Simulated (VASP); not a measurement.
A run of VASP 6.6.1:

INCAR

```
PREC = Accurate
ENCUT = 520
EDIFF = 1E-6
ISMEAR = 0
SIGMA = 0.1
LREAL = False
LASPH = True
NELM = 80
ALGO = Normal
ISIF = 2
LWAVE = False
LCHARG = False
GGA = PE
NBANDS = 24
```

The input KPOINTS:

```
regular mesh
0
Gamma
  12 12 8
```

Contents of POSCAR:

```
Sc2AsSe
1.0
    4.3007542489      0.0000000000      0.0000000000
    0.0000000000      4.3007542489      0.0000000000
    0.0000000000      0.0000000000      6.0630200034
Sc As Se
2 1 1
Direct
    0.0000000000      0.5000000000      0.2576924587
    0.5000000000      0.0000000000      0.7423075413
    0.5000000000      0.5000000000      0.5000000000
    0.0000000000      0.0000000000      0.0000000000
```

Potentials or basis: VASP PAW PBE potentials, release 64 (Sc_sv, As, Se).

Launch:

```console
$ cat potpaw_PBE.64/Sc_sv/POTCAR potpaw_PBE.64/As/POTCAR potpaw_PBE.64/Se/POTCAR > POTCAR
$ mpirun -np 1 vasp_std > vasp.out
```

Hardware: 1 thread of Intel Xeon 8481C, on a shared host.

Q: How long does it take, and how much memory?

A: Run time: 3.5 min on 1 thread of Intel Xeon 8481C, on a shared host, peak memory 0.5 GiB. Counts: scf iterations 13, k points 140.
